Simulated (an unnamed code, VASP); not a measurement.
**One calculation of InAs, two programs**

The input INCAR:

```
PREC = Accurate
ENCUT = 400
EDIFF = 1E-6
ISMEAR = 0
SIGMA = 0.01
LREAL = False
LASPH = True
NELM = 120
ALGO = Normal
ISIF = 2
LWAVE = False
LCHARG = False
LDIPOL = True
IDIPOL = 3
DIPOL = 0.5 0.5 0.500
GGA = PE
IVDW = 12
NBANDS = 16
GGA_COMPAT = False
NELMDL = -8
```

The input KPOINTS:

```
regular mesh
0
Gamma
  9 9 1
```

Contents of POSCAR:

```
InAs
1.0
    4.3420000000      0.0000000000      0.0000000000
   -2.1710000000      3.7602823032      0.0000000000
    0.0000000000      0.0000000000     28.0000000000
In As
1 1
Direct
    0.3333333333      0.6666666667      0.5025535714
    0.6666666667      0.3333333333      0.4974464286
```

Input for the unnamed code:

```yaml
crystal:
  lattice:
    - [4.342, 0.0, 0.0]
    - [-2.171, 3.7602823032, 0.0]
    - [0.0, 0.0, 28.0]
  atoms:
    - { symbol: In, position: [0.3333333333, 0.6666666667, 0.5025535714] }
    - { symbol: As, position: [0.6666666667, 0.3333333333, 0.4974464286] }
  periodic: [true, true, false]
basis:
  ecutwfc: 420
kpoints:
  mp_grid: { grid: [9, 9, 1] }
hamiltonian:
  xc: pbe
  pseudopotentials: { kind: paw, paw: { folder: soft_1 } }
  dispersion: d3bj
scf:
  occupations: { method: gaussian, width: 0.01 }
output:
  forces: true
  stress: true
  eigenvalues: true
```

Alike in both runs: task single point; functional PBE; dispersion D3(BJ); k mesh 9 × 9 × 1; occupations gaussian, width 0.01 eV; no spin polarisation.

|  | VASP | unnamed code |
| --- | --- | --- |
| version | VASP 6.6.1 | unnamed code |
| potentials or method | VASP PAW PBE potentials, release 64 (In_d, As), cutoff 400 eV | scalar-relativistic, plane waves, PAW |
| valence electrons in the cell | 18 | 28 |

```tsv
	VASP	unnamed code	unnamed code less VASP
gap on the k mesh at the Fermi level (eV)	none	none	-
rms of the force components (eV/Å)	0.122	0.124	+0.0015
```

Atom by atom the forces differ by 0.002 eV/Å (rms over components). A gap of «none» marks a metal or a gap that the smearing closes. VASP's potentials hold 18 valence electrons a cell and the unnamed code's 28, so a difference there can come from the potentials and not from the codes.

How long it took:

- unnamed code: 9.4 s of wall time on 1 thread of an Intel Xeon Platinum 8488C (Sapphire Rapids), started by `dft run input.yaml --threads 1 --pin off --max-ram 3072MiB --backend cpu --events-out ev --progress --plain --runs-dir out`.

Each time is that of a single run on a host shared with other jobs, which can slow it. A run may also have computed things that aren't shown. The unnamed code was a development build. These times show the scale of the cost.
